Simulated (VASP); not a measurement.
# TeWSe in VASP: single point with PBEsol

Aim: the single point of TeWSe with PBEsol.

All numbers are computed with VASP 6.6.1; they aren't measurements. Logs are shortened: lines on timing, memory, paths and dates and some standing lists are left out, and cuts for length are marked.

### Step 1. The cell of the first run

The cell holds a slab with vacuum, 3 atoms: a = 3.326 Å, b = 3.326 Å, c = 25.440 Å, α = 90.00°, β = 90.00°, γ = 120.00°.

### Step 2. Single point, PBEsol

File INCAR:

```
  PREC = Accurate
  ENCUT = 400
  EDIFF = 1E-6
  ISMEAR = 0
  SIGMA = 0.04
  LREAL = False
  LASPH = True
  NELM = 120
  ALGO = Normal
  ISIF = 2
  LWAVE = False
  LCHARG = False
  LDIPOL = True
  IDIPOL = 3
  DIPOL = 0.5 0.5 0.632
  GGA = PS
  NBANDS = 20
  GGA_COMPAT = False
  NELMDL = -8
```

File KPOINTS:

```
regular mesh
0
Gamma
  12 12 1
```

File POSCAR:

```
TeWSe
1.0
    3.3256813531      0.0000000000      0.0000000000
   -1.6628406765      2.8801245367      0.0000000000
    0.0000000000      0.0000000000     25.4400000000
Se W Te
1 1 1
Direct
    0.0000000000      0.0000000000      0.5646577575
    0.3333333333      0.6666666667      0.6291564308
    0.0000000000      0.0000000000      0.7035565530
```

Potentials or basis: VASP PAW PBE potentials, release 64 (Se, W_sv, Te).

Run with:

```
$ cat potpaw_PBE.64/Se/POTCAR potpaw_PBE.64/W_sv/POTCAR potpaw_PBE.64/Te/POTCAR > POTCAR
$ mpirun -np 1 vasp_std > vasp.out
```

OUTCAR:

```text
PREC = Accurate
   ENCUT = 400
   EDIFF = 1E-6
   ISMEAR = 0
   LREAL = False
   LASPH = True
   NELM = 120
   ISIF = 2
   GGA = PS
   NELMDL = -8

 ion  position               nearest neighbor table
   1  0.000  0.000  0.565-   2 2.53   2 2.53   2 2.53
   2  0.333  0.667  0.629-   1 2.53   1 2.53   1 2.53   3 2.70   3 2.70   3 2.70
   3  0.000  0.000  0.704-   2 2.70   2 2.70   2 2.70

  LATTYP: Found a hexagonal cell.
 ALAT       =     3.3256813531
 C/A-ratio  =     7.6495602852

  Lattice vectors:

 A1 = (   3.3256813531,   0.0000000000,   0.0000000000)
 A2 = (  -1.6628406765,   2.8801245367,   0.0000000000)
 A3 = (   0.0000000000,   0.0000000000,  25.4400000000)

Analysis of symmetry for initial positions (statically):
=====================================================================
 Subroutine PRICEL returns:
 Original cell was already a primitive cell.

 Routine SETGRP: Setting up the symmetry group for a
 hexagonal supercell.

 Subroutine GETGRP returns: Found  6 space group operations
 (whereof  6 operations were pure point group operations)
 out of a pool of 24 trial point group operations.

The static configuration has the point symmetry C_3v.

Analysis of symmetry for dynamics (positions and initial velocities):
=====================================================================
 Subroutine PRICEL returns:
 Original cell was already a primitive cell.

 Routine SETGRP: Setting up the symmetry group for a
 hexagonal supercell.

 Subroutine GETGRP returns: Found  6 space group operations
 (whereof  6 operations were pure point group operations)
 out of a pool of 24 trial point group operations.

The dynamic configuration has the point symmetry C_3v.

 Subroutine INISYM returns: Found  6 space group operations
 (whereof  6 operations are pure point group operations),
 and found     1 'primitive' translations

----------------------------------------------------------------------------------------

                                     Primitive cell

  volume of cell :     243.6739

  direct lattice vectors                    reciprocal lattice vectors
     3.325681353  0.000000000  0.000000000     0.300690263  0.173603604  0.000000000
    -1.662840676  2.880124537  0.000000000     0.000000000  0.347207208  0.000000000
     0.000000000  0.000000000 25.440000000     0.000000000  0.000000000  0.039308176

  length of vectors
     3.325681353  3.325681353 25.440000000     0.347207208  0.347207208  0.039308176

  position of ions in fractional coordinates (direct lattice)
     0.000000000  0.000000000  0.564657758
     0.333333333  0.666666667  0.629156431
     0.000000000  0.000000000  0.703556553

  ion indices of the primitive-cell ions
   primitive index   ion index
                 1           1
                 2           2
                 3           3

----------------------------------------------------------------------------------------

 KPOINTS: regular mesh

Automatic generation of k-mesh.
 Grid dimensions read from file:
 generate k-points for:   12   12    1

 Generating k-lattice:

  Cartesian coordinates                     Fractional coordinates (reciprocal lattice)
     0.025057522  0.014466967  0.000000000     0.083333333  0.000000000  0.000000000
     0.000000000  0.028933934  0.000000000     0.000000000  0.083333333  0.000000000
     0.000000000  0.000000000  0.039308176     0.000000000  0.000000000  1.000000000

  Length of vectors
     0.028933934  0.028933934  0.039308176

  Shift w.r.t. Gamma in fractional coordinates (k-lattice)
     0.000000000  0.000000000  0.000000000

 Subroutine IBZKPT returns following result:
 ===========================================

 Found     19 irreducible k-points:

 Following reciprocal coordinates:
            Coordinates               Weight
  0.000000  0.000000  0.000000      1.000000
  0.083333  0.000000  0.000000      6.000000
  0.166667  0.000000  0.000000      6.000000
  0.250000 -0.000000  0.000000      6.000000
  0.333333  0.000000  0.000000      6.000000
  0.416667  0.000000  0.000000      6.000000
[... 11 lines left out ...]
  0.333333  0.250000  0.000000     12.000000
  0.333333  0.333333  0.000000      2.000000
   k-points           NKPTS =     19   k-points in BZ     NKDIM =     19   number of bands    NBANDS=     20
   number of dos      NEDOS =    301   number of ions     NIONS =      3
   total plane-waves  NPLWV =  96768
   dimension x,y,z NGX =    24 NGY =   24 NGZ =  168
   dimension x,y,z NGXF=    48 NGYF=   48 NGZF=  336
   ions per type =               1   1   1
   NGX,Y,Z   is equivalent  to a cutoff of  12.00, 12.00, 10.98 a.u.
   NGXF,Y,Z  is equivalent  to a cutoff of  23.99, 23.99, 21.96 a.u.
 SYSTEM =  unknown system
   PREC   = accura    normal or accurate (medium, high low for compatibility)
   ISTART =      0    job   : 0-new  1-cont  2-samecut
   ICHARG =      2    charge: 1-file 2-atom 10-const
   ISPIN  =      1    spin polarized calculation?
   LNONCOLLINEAR =      F non collinear calculations
   LSORBIT =      F    spin-orbit coupling
   LASPH  =      T    aspherical Exc in radial PAW
   ENCUT  =  400.0 eV  29.40 Ry    5.42 a.u.   5.42  5.42 41.49*2*pi/ulx,y,z
   NELM   =    120;   NELMIN=  2; NELMDL= -8     # of ELM steps
   EDIFF  = 0.1E-05   stopping-criterion for ELM
   LREAL  =      F    real-space projection
   EDIFFG = 0.1E-04   stopping-criterion for IOM
   NSW    =      0    number of steps for IOM
   IBRION =     -1    ionic relax: 0-MD 1-quasi-New 2-CG
   NFREE  =      0    steps in history (QN), initial steepest desc. (CG)
   ISIF   =      2    stress and relaxation
   ISYM   =      2    0-nonsym 1-usesym 2-fastsym
   POTIM  = 0.5000    time-step for ionic-motion
   TEBEG  =    0.0;   TEEND  =   0.0 temperature during run
   PSTRESS=    0.0 pullay stress
   NELECT =      26.0000    total number of electrons
   NUPDOWN=      -1.0000    fix difference up-down
   EMIN   =  10.00;   EMAX   =-10.00  energy-range for DOS
   EFERMI =   0.00;   METHOD = LEGACY
   ISMEAR =     0;   SIGMA  =   0.04  broadening in eV -4-tet -1-fermi 0-gaus
   EFERMI_NEDOS =   21; number of points for ismear=-14 and -15
   IALGO  =     38    algorithm
   IMIX   =      4    mixing-type and parameters
     AMIX     =   0.40;   BMIX     =  1.00
     AMIX_MAG =   1.60;   BMIX_MAG =  1.00
  volume/ion in A,a.u.               =      81.22       548.13
  Fermi-wavevector in a.u.,A,eV,Ry     =   0.776479  1.467332  8.203216  0.602919
  Thomas-Fermi vector in A             =   1.878965
   LORBIT       =      0    0 simple, 1 ext, 2 COOP (PROOUT), +10 PAW based schemes
   GGA     = PS    functional components
   LHFCALC =     F    Hartree Fock is set to
   AEXX    =    0.0000 exact exchange contribution
   IVDW    =     0    specifies the selected vdW correction
   LEPSILON=     F    determine dielectric tensor
   LRPA    =     F    only Hartree local field effects (RPA)
 non-spin polarized calculation
 Gauss-broadening in eV      SIGMA  =   0.04
  energy-cutoff  :      400.00
  volume of cell :      243.67
 maximum number of plane-waves:      4523
 NGX is ok and might be reduce to    24
   NGX = 11   NGY = 11   NGZ = 83

 dipolmoment           0.000000      0.000000      0.000005 electrons x Angstroem

 number of electron      25.9999998 magnetization

 dipolmoment           0.000000      0.000000     -0.036285 electrons x Angstroem

 Free energy of the ion-electron system (eV)
  ---------------------------------------------------
  ext. energy  EPLUGINS =         0.00000000
  ---------------------------------------------------
  free energy    TOTEN  =       -22.02418291 eV

  energy without entropy =      -22.02418291  energy(sigma->0) =      -22.02418291

 E-fermi :  -1.3418     XC(G=0):  -3.3463

 val. band max:       -1.6740130720   @ k =   0.3333   0.3333   0.0000
 cond. band min:      -0.2102406893   @ k =   0.1667   0.1667   0.0000
 fundamental gap:      1.4637723827
 Fermi energy:        -1.3417910649

 k-point     1 :       0.0000    0.0000    0.0000
  band No.  band energies     occupation
      1     -75.4236      2.00000
      2     -39.7189      2.00000
      3     -39.5474      2.00000
      4     -39.5474      2.00000
      5     -15.9790      2.00000
      6     -14.5566      2.00000
[... 12 lines left out ...]
     19       3.1517      0.00000
     20       3.2879      0.00000

 k-point     2 :       0.0833    0.0000    0.0000
  band No.  band energies     occupation
      1     -75.4230      2.00000
      2     -39.7162      2.00000
      3     -39.5615      2.00000
      4     -39.5507      2.00000
      5     -15.8776      2.00000
      6     -14.4750      2.00000
[... 12 lines left out ...]
     19       3.3676      0.00000
     20       3.4168      0.00000

 k-point     3 :       0.1667    0.0000    0.0000
  band No.  band energies     occupation
      1     -75.4214      2.00000
      2     -39.7087      2.00000
      3     -39.5997      2.00000
      4     -39.5597      2.00000
      5     -15.5911      2.00000
      6     -14.2305      2.00000
[... 12 lines left out ...]
     19       3.7670      0.00000
     20       3.7965      0.00000

 k-point     4 :       0.2500   -0.0000    0.0000
  band No.  band energies     occupation
      1     -75.4192      2.00000
      2     -39.6985      2.00000
      3     -39.6516      2.00000
      4     -39.5721      2.00000
      5     -15.1762      2.00000
      6     -13.8252      2.00000
[... 314 lines left out ...]
 k-point    18 :       0.3333    0.2500    0.0000
  band No.  band energies     occupation
      1     -75.4140      2.00000
      2     -39.7182      2.00000
      3     -39.6743      2.00000
      4     -39.6563      2.00000
      5     -14.0960      2.00000
      6     -12.1446      2.00000
[... 12 lines left out ...]
     19       4.9161      0.00000
     20       6.1267      0.00000

 k-point    19 :       0.3333    0.3333    0.0000
  band No.  band energies     occupation
      1     -75.4137      2.00000
      2     -39.7019      2.00000
      3     -39.6813      2.00000
      4     -39.6729      2.00000
      5     -14.0319      2.00000
      6     -11.9988      2.00000
[... 12 lines left out ...]
     19       4.3677      0.00000
     20       6.5026      0.00000

------------------------ aborting loop because EDIFF is reached ----------------------------------------

 vacuum level on the upper side and lower side of the slab       (xc-potential included)        -0.342         0.327

  FORCE on cell =-STRESS in cart. coord.  units (eV):
  Direction    XX          YY          ZZ          XY          YZ          ZX
  --------------------------------------------------------------------------------------
  -------------------------------------------------------------------------------------
  Total        1.4814902      1.4814902      0.1256956      0.0000000      0.0000000     -0.0000000
  in kB        9.7409288      9.7409288      0.8264594      0.0000000      0.0000000     -0.0000000
  external PRESSURE =       6.7694390 kB  Pullay stress =       0.0000000 kB

 VOLUME and BASIS-vectors are now :
 -----------------------------------------------------------------------------
  energy-cutoff  :      400.00
  volume of cell :      243.67
      direct lattice vectors                 reciprocal lattice vectors
     3.325681353  0.000000000  0.000000000     0.300690263  0.173603604  0.000000000
    -1.662840676  2.880124537  0.000000000     0.000000000  0.347207208  0.000000000
     0.000000000  0.000000000 25.440000000     0.000000000  0.000000000  0.039308176

 POSITION                                       TOTAL-FORCE (eV/Angst)
 -----------------------------------------------------------------------------------
      0.00000      0.00000     14.36489        -0.000000      0.000000     -0.044245
     -0.00000      1.92008     16.00574         0.000000     -0.000000      0.003703
      0.00000      0.00000     17.89848        -0.000000     -0.000000      0.040542
 -----------------------------------------------------------------------------------
    total drift:                                0.000000     -0.000000     -0.000171

  FREE ENERGIE OF THE ION-ELECTRON SYSTEM (eV)
  ---------------------------------------------------
  free  energy   TOTEN  =       -22.0241829120 eV

  energy  without entropy=      -22.0241829120  energy(sigma->0) =      -22.02418291

 vacuum level on the upper side and lower side of the slab         2.929         3.615
```

Wall time 2 min (1 thread of Intel Xeon (Emerald Rapids), shared host); peak memory 0.34 GiB.

Results:

```
Free energy            : -22.0242 eV
Largest force          : 0.044 eV/Å
Band gap on the k mesh : 1.46 eV (least direct gap 1.72 eV)
```

Forces on the atoms (eV/Å):
```
Se   0.000  0.000 -0.044
W    0.000  0.000  0.004
Te   0.000  0.000  0.041
```

Caveat: the PAW data sets were made with another functional, which shifts forces and pressure a little; spin-orbit coupling is left out, which moves the levels of the heavy elements.
